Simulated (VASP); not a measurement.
# SnO (P6_3mc) in VASP: notebook

SnO is run at these levels: PBEsol, r2SCAN, PBE; tasks: single point.

Program: VASP 6.6.1. These are calculated values, not measurements. Logs are shortened: lines on timing, memory, paths and dates and some standing lists are left out, and cuts for length are marked.

## Step 1: The cell of the first run

The structure is hexagonal, space group P6_3mc (No. 186). Conventional cell: a = 3.298 Å, b = 3.298 Å, c = 9.216 Å, α = 90.00°, β = 90.00°, γ = 120.00°. Sn (site symmetry 3m) has 3 O at 2.16 Å within 2.9 Å. Within 2.9 Å of O (site symmetry 3m) lie 3 Sn at 2.16 Å.

## Step 2: Single point, PBEsol

Contents of INCAR:

```
ALGO = Normal
EDIFF = 1E-6
ENCUT = 600
GGA = PS
GGA_COMPAT = False
ISIF = 2
ISMEAR = 0
LASPH = True
LCHARG = False
LREAL = False
LWAVE = False
NBANDS = 28
NELM = 120
PREC = Accurate
SIGMA = 0.01
```

Contents of KPOINTS:

```
k-points
0
Gamma
  6 6 2
```

Contents of POSCAR:

```
SnO
1.0
    3.2981563100      0.0000000000      0.0000000000
   -1.6490781550      2.8562871501      0.0000000000
    0.0000000000      0.0000000000      9.2163700436
Sn O
2 2
Direct
    0.3333333333      0.6666666667     -0.0066374661
    0.6666666667      0.3333333333      0.4933625339
    0.3333333333      0.6666666667      0.3816374661
    0.6666666667      0.3333333333      0.8816374661
```

Potentials or basis: VASP PAW PBE potentials, release 64 (Sn_d, O).

Launch:

```sh
$ cat potpaw_PBE.64/Sn_d/POTCAR potpaw_PBE.64/O/POTCAR > POTCAR
$ mpirun -np 1 vasp_std > vasp.out
```

OUTCAR:

```text
EDIFF = 1E-6
   ENCUT = 600
   GGA = PS
   ISIF = 2
   ISMEAR = 0
   LASPH = True
   LREAL = False
   NELM = 120
   PREC = Accurate

 ion  position               nearest neighbor table
   1  0.333  0.667  0.993-   4 2.16   4 2.16   4 2.16
   2  0.667  0.333  0.493-   3 2.16   3 2.16   3 2.16
   3  0.333  0.667  0.382-   2 2.16   2 2.16   2 2.16
   4  0.667  0.333  0.882-   1 2.16   1 2.16   1 2.16

  LATTYP: Found a hexagonal cell.
 ALAT       =     3.2981563100
 C/A-ratio  =     2.7944006218

  Lattice vectors:

 A1 = (   3.2981563100,   0.0000000000,   0.0000000000)
 A2 = (  -1.6490781550,   2.8562871501,   0.0000000000)
 A3 = (   0.0000000000,   0.0000000000,   9.2163700436)

Analysis of symmetry for initial positions (statically):
=====================================================================
 Subroutine PRICEL returns:
 Original cell was already a primitive cell.

 Routine SETGRP: Setting up the symmetry group for a
 hexagonal supercell.

 Subroutine GETGRP returns: Found 12 space group operations
 (whereof  6 operations were pure point group operations)
 out of a pool of 24 trial point group operations.

The static configuration has the point symmetry C_3v.
 The point group associated with its full space group is C_6v.

Analysis of symmetry for dynamics (positions and initial velocities):
=====================================================================
 Subroutine PRICEL returns:
 Original cell was already a primitive cell.

 Routine SETGRP: Setting up the symmetry group for a
 hexagonal supercell.

 Subroutine GETGRP returns: Found 12 space group operations
 (whereof  6 operations were pure point group operations)
 out of a pool of 24 trial point group operations.

The dynamic configuration has the point symmetry C_3v.
 The point group associated with its full space group is C_6v.

 Subroutine INISYM returns: Found 12 space group operations
 (whereof  6 operations are pure point group operations),
 and found     1 'primitive' translations

----------------------------------------------------------------------------------------

                                     Primitive cell

  volume of cell :      86.8226

  direct lattice vectors                    reciprocal lattice vectors
     3.298156310  0.000000000  0.000000000     0.303199699  0.175052428  0.000000000
    -1.649078155  2.856287150  0.000000000     0.000000000  0.350104856  0.000000000
     0.000000000  0.000000000  9.216370044     0.000000000  0.000000000  0.108502588

  length of vectors
     3.298156310  3.298156310  9.216370044     0.350104856  0.350104856  0.108502588

  position of ions in fractional coordinates (direct lattice)
     0.333333333  0.666666667  0.993362534
     0.666666667  0.333333333  0.493362534
     0.333333333  0.666666667  0.381637466
     0.666666667  0.333333333  0.881637466

  ion indices of the primitive-cell ions
   primitive index   ion index
                 1           1
                 2           2
                 3           3
                 4           4

----------------------------------------------------------------------------------------

 KPOINTS: k-points

Automatic generation of k-mesh.
 Grid dimensions read from file:
 generate k-points for:    6    6    2

 Generating k-lattice:

  Cartesian coordinates                     Fractional coordinates (reciprocal lattice)
     0.050533283  0.029175405  0.000000000     0.166666667  0.000000000  0.000000000
     0.000000000  0.058350809  0.000000000     0.000000000  0.166666667  0.000000000
     0.000000000  0.000000000  0.054251294     0.000000000  0.000000000  0.500000000

  Length of vectors
     0.058350809  0.058350809  0.054251294

  Shift w.r.t. Gamma in fractional coordinates (k-lattice)
     0.000000000  0.000000000  0.000000000

 Subroutine IBZKPT returns following result:
 ===========================================

 Found     14 irreducible k-points:

 Following reciprocal coordinates:
            Coordinates               Weight
  0.000000  0.000000  0.000000      1.000000
  0.166667 -0.000000  0.000000      6.000000
  0.333333  0.000000  0.000000      6.000000
  0.500000  0.000000  0.000000      3.000000
  0.166667  0.166667  0.000000      6.000000
  0.333333  0.166667  0.000000     12.000000
  0.333333  0.333333  0.000000      2.000000
  0.000000  0.000000  0.500000      1.000000
  0.166667 -0.000000  0.500000      6.000000
  0.333333  0.000000  0.500000      6.000000
  0.500000  0.000000  0.500000      3.000000
  0.166667  0.166667  0.500000      6.000000
  0.333333  0.166667  0.500000     12.000000
  0.333333  0.333333  0.500000      2.000000
   k-points           NKPTS =     14   k-points in BZ     NKDIM =     14   number of bands    NBANDS=     28
   number of dos      NEDOS =    301   number of ions     NIONS =      4
   total plane-waves  NPLWV =  62720
   dimension x,y,z NGX =    28 NGY =   28 NGZ =   80
   dimension x,y,z NGXF=    56 NGYF=   56 NGZF=  160
   ions per type =               2   2
   NGX,Y,Z   is equivalent  to a cutoff of  14.11, 14.11, 14.43 a.u.
   NGXF,Y,Z  is equivalent  to a cutoff of  28.23, 28.23, 28.86 a.u.
 SYSTEM =  unknown system
   PREC   = accura    normal or accurate (medium, high low for compatibility)
   ISTART =      0    job   : 0-new  1-cont  2-samecut
   ICHARG =      2    charge: 1-file 2-atom 10-const
   ISPIN  =      1    spin polarized calculation?
   LNONCOLLINEAR =      F non collinear calculations
   LSORBIT =      F    spin-orbit coupling
   LASPH  =      T    aspherical Exc in radial PAW
   ENCUT  =  600.0 eV  44.10 Ry    6.64 a.u.   6.59  6.59 18.41*2*pi/ulx,y,z
   NELM   =    120;   NELMIN=  2; NELMDL= -5     # of ELM steps
   EDIFF  = 0.1E-05   stopping-criterion for ELM
   LREAL  =      F    real-space projection
   EDIFFG = 0.1E-04   stopping-criterion for IOM
   NSW    =      0    number of steps for IOM
   IBRION =     -1    ionic relax: 0-MD 1-quasi-New 2-CG
   NFREE  =      0    steps in history (QN), initial steepest desc. (CG)
   ISIF   =      2    stress and relaxation
   ISYM   =      2    0-nonsym 1-usesym 2-fastsym
   POTIM  = 0.5000    time-step for ionic-motion
   TEBEG  =    0.0;   TEEND  =   0.0 temperature during run
   PSTRESS=    0.0 pullay stress
   NELECT =      40.0000    total number of electrons
   NUPDOWN=      -1.0000    fix difference up-down
   EMIN   =  10.00;   EMAX   =-10.00  energy-range for DOS
   EFERMI =   0.00;   METHOD = LEGACY
   ISMEAR =     0;   SIGMA  =   0.01  broadening in eV -4-tet -1-fermi 0-gaus
   EFERMI_NEDOS =   21; number of points for ismear=-14 and -15
   IALGO  =     38    algorithm
   IMIX   =      4    mixing-type and parameters
     AMIX     =   0.40;   BMIX     =  1.00
     AMIX_MAG =   1.60;   BMIX_MAG =  1.00
  volume/ion in A,a.u.               =      21.71       146.48
  Fermi-wavevector in a.u.,A,eV,Ry     =   1.264398  2.389366 21.751668  1.598702
  Thomas-Fermi vector in A             =   2.397705
   LORBIT       =      0    0 simple, 1 ext, 2 COOP (PROOUT), +10 PAW based schemes
   GGA     = PS    functional components
   LHFCALC =     F    Hartree Fock is set to
   AEXX    =    0.0000 exact exchange contribution
   IVDW    =     0    specifies the selected vdW correction
   LEPSILON=     F    determine dielectric tensor
   LRPA    =     F    only Hartree local field effects (RPA)
 non-spin polarized calculation
 Gauss-broadening in eV      SIGMA  =   0.01
  energy-cutoff  :      600.00
  volume of cell :       86.82
 maximum number of plane-waves:      2940
 NGX is ok and might be reduce to    28
   NGX = 13   NGY = 13   NGZ = 37

 number of electron      39.9999994 magnetization

 Free energy of the ion-electron system (eV)
  ---------------------------------------------------
  ext. energy  EPLUGINS =         0.00000000
  ---------------------------------------------------
  free energy    TOTEN  =       -22.76359389 eV

  energy without entropy =      -22.76359389  energy(sigma->0) =      -22.76359389

 E-fermi :   3.9346     XC(G=0):  -9.1784

 val. band max:        3.7907226478   @ k =   0.3333   0.3333   0.0000
 cond. band min:       5.1008880087   @ k =   0.0000   0.0000   0.0000
 fundamental gap:      1.3101653609
 Fermi energy:         3.9346086401

 k-point     1 :       0.0000    0.0000    0.0000
  band No.  band energies     occupation
      1     -17.0203      2.00000
      2     -17.0167      2.00000
      3     -17.0161      2.00000
      4     -17.0161      2.00000
      5     -17.0160      2.00000
      6     -17.0160      2.00000
[... 20 lines left out ...]
     27      12.4322      0.00000
     28      14.1345      0.00000

 k-point     2 :       0.1667   -0.0000    0.0000
  band No.  band energies     occupation
      1     -17.1563      2.00000
      2     -17.1534      2.00000
      3     -16.9683      2.00000
      4     -16.9682      2.00000
      5     -16.9410      2.00000
      6     -16.9399      2.00000
[... 20 lines left out ...]
     27      12.1090      0.00000
     28      14.3255      0.00000

 k-point     3 :       0.3333    0.0000    0.0000
  band No.  band energies     occupation
      1     -17.3466      2.00000
      2     -17.3448      2.00000
      3     -16.9480      2.00000
      4     -16.9467      2.00000
      5     -16.8858      2.00000
      6     -16.8853      2.00000
[... 20 lines left out ...]
     27      11.6803      0.00000
     28      12.8689      0.00000

 k-point     4 :       0.5000    0.0000    0.0000
  band No.  band energies     occupation
      1     -17.4307      2.00000
      2     -17.4300      2.00000
      3     -16.9691      2.00000
      4     -16.9679      2.00000
      5     -16.8748      2.00000
      6     -16.8739      2.00000
[... 268 lines left out ...]
     27      12.9816      0.00000
     28      12.9816      0.00000

 k-point    13 :       0.3333    0.1667    0.5000
  band No.  band energies     occupation
      1     -17.3953      2.00000
      2     -17.3953      2.00000
      3     -16.9408      2.00000
      4     -16.9408      2.00000
      5     -16.8996      2.00000
      6     -16.8996      2.00000
[... 20 lines left out ...]
     27      12.2452      0.00000
     28      12.2452      0.00000

 k-point    14 :       0.3333    0.3333    0.5000
  band No.  band energies     occupation
      1     -17.4001      2.00000
      2     -17.4001      2.00000
      3     -16.9206      2.00000
      4     -16.9206      2.00000
      5     -16.8890      2.00000
      6     -16.8890      2.00000
[... 20 lines left out ...]
     27      12.7257      0.00000
     28      12.7257      0.00000

------------------------ aborting loop because EDIFF is reached ----------------------------------------

  FORCE on cell =-STRESS in cart. coord.  units (eV):
  Direction    XX          YY          ZZ          XY          YZ          ZX
  --------------------------------------------------------------------------------------
  -------------------------------------------------------------------------------------
  Total        0.2090068      0.2090068      0.0889903      0.0000000     -0.0000000      0.0000000
  in kB        3.8568970      3.8568970      1.6421779      0.0000000     -0.0000000      0.0000000
  external PRESSURE =       3.1186573 kB  Pullay stress =       0.0000000 kB

 VOLUME and BASIS-vectors are now :
 -----------------------------------------------------------------------------
  energy-cutoff  :      600.00
  volume of cell :       86.82
      direct lattice vectors                 reciprocal lattice vectors
     3.298156310  0.000000000  0.000000000     0.303199699  0.175052428  0.000000000
    -1.649078155  2.856287150  0.000000000     0.000000000  0.350104856  0.000000000
     0.000000000  0.000000000  9.216370044     0.000000000  0.000000000  0.108502588

 POSITION                                       TOTAL-FORCE (eV/Angst)
 -----------------------------------------------------------------------------------
     -0.00000      1.90419      9.15520         0.000000     -0.000000      0.256929
      1.64908      0.95210      4.54701        -0.000000      0.000000      0.256929
     -0.00000      1.90419      3.51731        -0.000000      0.000000     -0.256929
      1.64908      0.95210      8.12550         0.000000     -0.000000     -0.256929
 -----------------------------------------------------------------------------------
    total drift:                               -0.000000      0.000000      0.000795

  FREE ENERGIE OF THE ION-ELECTRON SYSTEM (eV)
  ---------------------------------------------------
  free  energy   TOTEN  =       -22.7635938929 eV

  energy  without entropy=      -22.7635938929  energy(sigma->0) =      -22.76359389
```

Wall time 48 s (1 thread of Intel Xeon 8481C, shared host); peak memory 0.24 GiB.

What came out:

- Free energy: -22.7636 eV
- Pressure: 0.3 GPa
- Largest force: 0.257 eV/Å
- Band gap on the k mesh: 1.31 eV (least direct gap 1.62 eV)

Forces on the atoms (eV/Å):
```
Sn   0.000  0.000  0.257
Sn   0.000  0.000  0.257
O    0.000  0.000 -0.257
O    0.000  0.000 -0.257
```

Levels at points of the mesh, in eV from the valence-band top:
| k point | band 16 | band 17 | band 18 | band 19 | band 20 | band 21 | band 22 | band 23 | band 24 | band 25 |
| --- | --- | --- | --- | --- | --- | --- | --- | --- | --- | --- |
| (0.00, 0.00, 0.00) | -2.69 | -2.67 | -2.67 | -2.18 | -1.05 | 1.31 | 2.58 | 7.44 | 8.56 | 8.56 |
| (0.50, 0.00, 0.00) | -3.68 | -3.51 | -3.48 | -0.78 | -0.24 | 1.38 | 1.53 | 5.35 | 6.07 | 7.33 |
| (0.00, 0.00, 0.50) | -2.68 | -2.68 | -2.68 | -1.66 | -1.66 | 1.96 | 1.96 | 8.60 | 8.60 | 8.60 |
| (0.50, 0.00, 0.50) | -3.82 | -3.50 | -3.50 | -0.57 | -0.57 | 1.53 | 1.53 | 5.66 | 5.66 | 7.45 |

Caveat: the structure was generated, so it needn't be the stable form of SnO; the PAW data sets were made with another functional, which shifts forces and pressure a little; spin-orbit coupling is left out, which moves the levels of the heavy elements.

## Step 3: Single point, r2SCAN

POSCAR is that of step 2.

Contents of INCAR.step1:

```
SYSTEM = SnO
ALGO = Normal
EDIFF = 1E-5
ENCUT = 660
GGA = PE
GGA_COMPAT = .False.
ISMEAR = 0
LASPH = .True.
LCHARG = .False.
LREAL = .False.
LWAVE = .True.
NBANDS = 28
NELM = 120
PREC = Accurate
SIGMA = 0.01
```

Contents of INCAR.step2:

```
SYSTEM = SnO
ALGO = Normal
EDIFF = 1E-6
ENCUT = 660
GGA_COMPAT = .False.
ISIF = 2
ISMEAR = 0
ISTART = 1
LASPH = .True.
LCHARG = .True.
LELF = .True.
LMIXTAU = .True.
LREAL = .False.
LVHAR = .True.
LWAVE = .False.
METAGGA = R2SCAN
NBANDS = 28
NELM = 120
PREC = Accurate
SIGMA = 0.01
```

Contents of KPOINTS:

```
k-points
0
Gamma
  6 6 2
  0 0 0
```

Potentials or basis: VASP PAW PBE potentials, release 64 (Sn_d, O).

Launch:

```sh
$ cat potpaw_PBE.64/Sn_d/POTCAR potpaw_PBE.64/O/POTCAR > POTCAR
$ cp INCAR.step1 INCAR
$ mpirun -np 1 vasp_std > vasp.out
$ cp INCAR.step2 INCAR
$ mpirun -np 1 vasp_std > vasp.out
```

Wall time 3.1 min (1 thread of Intel Xeon (Emerald Rapids), shared host); peak memory 0.27 GiB.

Results (log left out):

| Item | Value |
| --- | --- |
| Free energy | -65.3616 eV |
| Pressure | 0.4 GPa |
| Largest force | 0.106 eV/Å |
| Band gap on the k mesh | 1.60 eV (least direct gap 1.87 eV) |

Forces on the atoms (eV/Å):
```
Sn   0.000  0.000  0.106
Sn   0.000  0.000  0.106
O    0.000  0.000 -0.106
O    0.000  0.000 -0.106
```

Stress tensor (GPa, compression positive):
```
0.50 0.00 0.00
0.00 0.50 0.00
0.00 0.00 0.24
```

Levels at points of the mesh, in eV from the valence-band top:
| k point | band 17 | band 18 | band 19 | band 20 | band 21 | band 22 | band 23 | band 24 |
| --- | --- | --- | --- | --- | --- | --- | --- | --- |
| (0.00, 0.00, 0.00) | -2.87 | -2.87 | -2.31 | -1.11 | 1.65 | 3.06 | 7.96 | 9.15 |
| (0.50, 0.00, 0.00) | -3.71 | -3.68 | -0.80 | -0.27 | 1.60 | 1.79 | 5.88 | 6.68 |
| (0.00, 0.00, 0.50) | -2.88 | -2.88 | -1.76 | -1.76 | 2.36 | 2.36 | 9.20 | 9.20 |
| (0.50, 0.00, 0.50) | -3.70 | -3.70 | -0.59 | -0.59 | 1.77 | 1.77 | 6.22 | 6.22 |

Caveat: the structure was generated, so it needn't be the stable form of SnO; the PAW data sets were made with another functional, which shifts forces and pressure a little; spin-orbit coupling is left out, which moves the levels of the heavy elements. A k mesh can miss the band edges.

(Continued in part 2 of 2.)
